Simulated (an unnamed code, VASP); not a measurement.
# One calculation of ScInS3, two programs

INCAR

```
SYSTEM = ScInS3
PREC     = Accurate       ! precision mode
ENCUT    = 520            ! plane-wave cutoff, eV
EDIFF    = 1E-6           ! SCF threshold, eV
ISMEAR   = 0              ! smearing method
SIGMA    = 0.1            ! smearing width, eV
LREAL    = .FALSE.        ! projectors in reciprocal space
LASPH    = .TRUE.         ! aspherical terms in the spheres
NELM     = 100            ! most SCF steps
ALGO     = Normal         ! electronic algorithm
ISIF     = 2              ! what is computed and relaxed
LWAVE    = .FALSE.        ! write WAVECAR
LCHARG   = .FALSE.        ! write CHGCAR
GGA      = PE             ! functional
NBANDS   = 29             ! bands
```

The input KPOINTS:

```
Automatic mesh
0
G
  4 4 4
  0 0 0
```

File POSCAR:

```
ScInS3
1.0
    4.9512318100      0.0000000000      0.0000000000
    0.0000000000      4.9512318100      0.0000000000
    0.0000000000      0.0000000000      4.9512318100
Sc In S
1 1 3
Direct
    0.0000000000      0.0000000000      0.0000000000
    0.5000000000      0.5000000000      0.5000000000
    0.0000000000      0.5000000000      0.5000000000
    0.5000000000      0.0000000000      0.5000000000
    0.5000000000      0.5000000000      0.0000000000
```

Input for the unnamed code:

```yaml
crystal:
  lattice:
    - [4.95123181, 0.0, 0.0]
    - [0.0, 4.95123181, 0.0]
    - [0.0, 0.0, 4.95123181]
  atoms:
    - { symbol: Sc, position: [0.0, 0.0, 0.0] }
    - { symbol: In, position: [0.5, 0.5, 0.5] }
    - { symbol: S, position: [0.0, 0.5, 0.5] }
    - { symbol: S, position: [0.5, 0.0, 0.5] }
    - { symbol: S, position: [0.5, 0.5, 0.0] }
basis:
  ecutwfc: 420
kpoints:
  mp_grid: { grid: [4, 4, 4] }
hamiltonian:
  xc: pbe
scf:
  occupations: { method: gaussian, width: 0.1 }
  lower_state_search: "off"
output:
  forces: true
  stress: true
  eigenvalues: true
```

Change from the starting cell: species swapped into the Ca3GeN type (Pm-3m, No. 221).

Alike in both runs: task single point; functional PBE; k mesh 4 × 4 × 4; occupations gaussian, width 0.1 eV; no spin polarisation.

```csv
,VASP,unnamed code
version,VASP 6.6.1,unnamed code
potentials or method,"VASP PAW PBE potentials, release 64 (Sc_sv, In_d, S)","scalar-relativistic, plane waves, PAW"
plane-wave cutoff (eV),520,420
valence electrons in the cell,42,42
```

|  | VASP | unnamed code | unnamed code less VASP |
| --- | --- | --- | --- |
| gap on the k mesh at the Fermi level (eV) | none | none | - |
| pressure (GPa) | -0.6 | -0.6 | +0.01 |

A gap of «none» marks a metal or a gap that the smearing closes. With one functional, cell and mesh, what is left measures potentials, basis and numerics.

Run times:

|  | unnamed code | VASP |
| --- | --- | --- |
| wall time | 6.7 s | not given |
| run on | 1 thread | 1 core |
| processor | Intel Xeon at 2.5 GHz (Skylake/Cascade Lake) | Intel Xeon 8259CL |
| launch command | `dft run input.yaml --threads 1 --pin off --max-ram 2560MiB --backend cpu --events-out ev --progress --plain --runs-dir out` | `mpirun -np 1 vasp_std > vasp.out` |

Each run was timed once on a shared host, so it is rough. A run may also have computed things that aren't shown. The unnamed code was a development build.
